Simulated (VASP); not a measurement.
**Te2Pt: single point with PBE+D3(BJ)**

Te2Pt, a slab with vacuum:

```
CELL_PARAMETERS angstrom
3.86800 0.00000 0.00000
-1.93400 3.34979 0.00000
0.00000 0.00000 31.43839
ATOMIC_POSITIONS crystal
Te 0.66667 0.33333 0.45754
Te 0.33333 0.66667 0.54246
Pt 0.00000 0.00000 0.50000
```

| Property | Result |
| --- | --- |
| Program | VASP 6.6.1 |
| Task | single point |
| Functional | PBE |
| Dispersion | D3(BJ) |
| Potentials or basis | VASP PAW PBE potentials, release 64 (Te, Pt) |
| Cutoff | 400 eV |
| k mesh | 9 × 9 × 1 |
| Occupations | gaussian, width 0.02 eV |
| Spin | no spin polarisation |
| Dipole correction | yes |
| Further INCAR settings | ALGO = Normal; EDIFF = 1e-06; NBANDS = 18; NELMDL = -8 |

- Largest force: 1.679 eV/Å
- Band gap on the k mesh: 0.73 eV (least direct gap 1.19 eV)
- Dispersion energy per atom: -0.370 eV

Forces on the atoms (eV/Å):
```
Te   0.000  0.000 -1.679
Te   0.000  0.000  1.679
Pt   0.000  0.000  0.000
```

Levels at points of the mesh, in eV from the valence-band top:
```tsv
k point	band 7	band 8	band 9	band 10	band 11	band 12	band 13	band 14	band 15	band 16
(0.00, 0.00, 0.00)	-3.98	-2.13	-0.86	0.00	0.00	2.71	2.71	3.77	3.83	4.49
```

Wall time 2.9 min on 1 thread of Intel(R) Xeon(R) Processor (Emerald Rapids) (shared host), peak memory 0.43 GiB.

Caveat: spin-orbit coupling is left out, which moves the levels of the heavy elements.
